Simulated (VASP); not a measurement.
Crystal: Mg3MoN4.

```xyz
16
Lattice="4.6042 -3.5860 0.0000 4.6042 3.5860 0.0000 -0.0679 0.0000 6.0702" Properties=species:S:1:pos:R:3 pbc="T T T"
Mg    3.5112    1.6648    1.0228
Mg    5.6293   -1.6648    5.0474
Mg    5.6293    1.6648    5.0474
Mg    3.5112   -1.6648    1.0228
Mg    1.0275    0.0000    1.9664
Mg    8.1131    0.0000    4.1038
Mo    6.1455    0.0000    2.0018
Mo    2.9951    0.0000    4.0684
N     1.0912    0.0000    4.1426
N     8.0493    0.0000    1.9276
N     3.4133   -1.6113    4.9760
N     5.7273    1.6113    1.0942
N     5.7273   -1.6113    1.0942
N     3.4133    1.6113    4.9760
N     3.2549    0.0000    2.2273
N     5.8856    0.0000    3.8429
```

Base run:

- Program: VASP 6.6.1
- Functional: PBE
- Potentials or basis: VASP PAW PBE potentials, release 64 (Mg, Mo_sv, N)
- Cutoff: 520 eV
- k mesh: 5 × 5 × 5
- Occupations: fermi-dirac, width 0.02 eV
- Spin: no spin polarisation

Its results: band gap on the k mesh 1.74 eV (least direct gap 2.15 eV); pressure -1.3 GPa; largest force 0.278 eV/Å.

The run is repeated on the same cell with these changes: functional from PBE to r2SCAN. What comes out?

Band gap on the k mesh 2.03 eV (least direct gap 2.43 eV); pressure -4.7 GPa; largest force 0.451 eV/Å.

Caveats: the cell stands under tension (at least some runs); the PAW data sets were made with another functional, which shifts forces and pressure a little (at least some runs).

A k mesh can miss the band edges.

Timing: of two timed runs behind this (inputs of 16 atoms), the shorter took 28 min of wall time and the longer 55 min, on one MPI rank of Intel Xeon Platinum 8175M (Skylake/Cascade Lake). Launch command: `mpirun -np 1 vasp_std > vasp.out`. The hosts were shared, so the times are rough.
